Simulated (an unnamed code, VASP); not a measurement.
# Two plane-wave programs on In3GaAs4

```
In Ga As
1.0
     4.28798    0.00000    0.00000
    -2.14399    3.71350    0.00000
     0.00000    0.00000   14.13593
In Ga As
3 1 4
Cartesian
  0.0000 2.4757 0.0022
  2.1440 1.2378 3.6235
  2.1440 1.2378 10.5191
  0.0000 2.4757 7.0731
  0.0000 2.4757 2.6779
  0.0000 2.4757 9.5767
  2.1440 1.2378 6.3138
  2.1440 1.2378 13.1951
```

Alike in both runs: functional PBE; k mesh 12 × 12 × 4; occupations gaussian, width 0.1 eV; no spin polarisation.

The unnamed code relaxed the structure, and its values are those at the end. VASP's run is a single point on that final structure, the one shown.

```csv
,VASP,unnamed code
version,VASP 6.6.1,unnamed code
potentials or method,"VASP PAW PBE potentials, release 64 (In_d, Ga_d, As)","scalar-relativistic, plane waves, PAW"
plane-wave cutoff (eV),520,420
valence electrons in the cell,72,112
```

VASP gave:

| Item | Value |
| --- | --- |
| gap on the k mesh at the Fermi level (eV) | none |
| pressure (GPa) | 0.1 |

Task: What did the unnamed code give for the same quantities?

Result: gap on the k mesh at the Fermi level (eV): none; pressure (GPa): 0.0.

A gap of «none» marks a metal or a gap that the smearing closes. VASP's potentials hold 72 valence electrons a cell and the unnamed code's 112, so a difference there can come from the potentials and not from the codes.

Time and hardware:

- unnamed code: 6.2 min of wall time on 1 thread of an Intel Xeon Platinum 8375C (Ice Lake), started by `dft run input.yaml --threads 1 --pin off --max-ram 2560MiB --backend cpu --events-out ev --progress --plain --runs-dir out`.

Each run was timed once on a host shared with other jobs, which can slow it. The unnamed code's time covers its whole relaxation, of 4 steps. The unnamed code was a development build. These times show the scale of the cost.
